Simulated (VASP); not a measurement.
MnF2:

```
CELL_PARAMETERS angstrom
3.44798 0.00000 0.00000
-1.72399 2.98603 0.00000
0.00000 0.00000 4.33555
ATOMIC_POSITIONS crystal
Mn 0.00000 0.00000 0.00000
F 0.33333 0.66667 0.22847
F 0.66667 0.33333 0.77153
```

```yaml
Program: VASP 6.6.1
Task: relaxation of shape and atoms at fixed volume
Functional: PBE
Potentials_or_basis: VASP PAW PBE potentials, release 64 (Mn_pv, F)
Cutoff: 600 eV
k_mesh: 8 × 8 × 6
Occupations: gaussian, width 0.05 eV
Spin: collinear spin, ferromagnetic start
Starting_moments: "[4.73, 0.07, 0.07] μB"
Hubbard_terms: Mn d U = 3.9 eV
```

At the start: pressure -5.1 GPa; volume 14.88 Å³/atom.

Problem. Where does the relaxation end?

Solution. Over 6 steps the energy falls by 24.5 meV/atom; space group P-3m1 (No. 164, to 0.1 Å) before and after; moment 5.00 μB per cell.

The path:
```csv
step,energy change (eV),largest force (eV/Å),pressure (GPa),volume (Å³)
1,0.0000,0.5240,-5.11,44.64
2,-0.0339,0.3645,-3.75,44.64
3,-0.0700,0.0249,-0.29,44.64
4,-0.0704,0.0789,0.17,44.64
5,-0.0725,0.0518,0.27,44.64
6,-0.0736,0.0138,0.42,44.64
```

Final structure:
```
Mn F
1.0
     3.35601    0.00000    0.00000
    -1.67800    2.90639    0.00000
     0.00000    0.00000    4.57643
Mn F
1 2
Direct
  0.00000 0.00000 0.00000
  0.33333 0.66667 0.21013
  0.66667 0.33333 0.78987
```

Caveat: a cell with one magnetic atom can't hold antiferromagnetic order, which such compounds often take.

The PBE+U cell relaxation behind this (3 atoms in its input) needed 3.2 min of wall time on one MPI rank of Intel Xeon 8481C. Launch command: `mpirun -np 1 vasp_std > vasp.out`. The host was shared with other jobs.
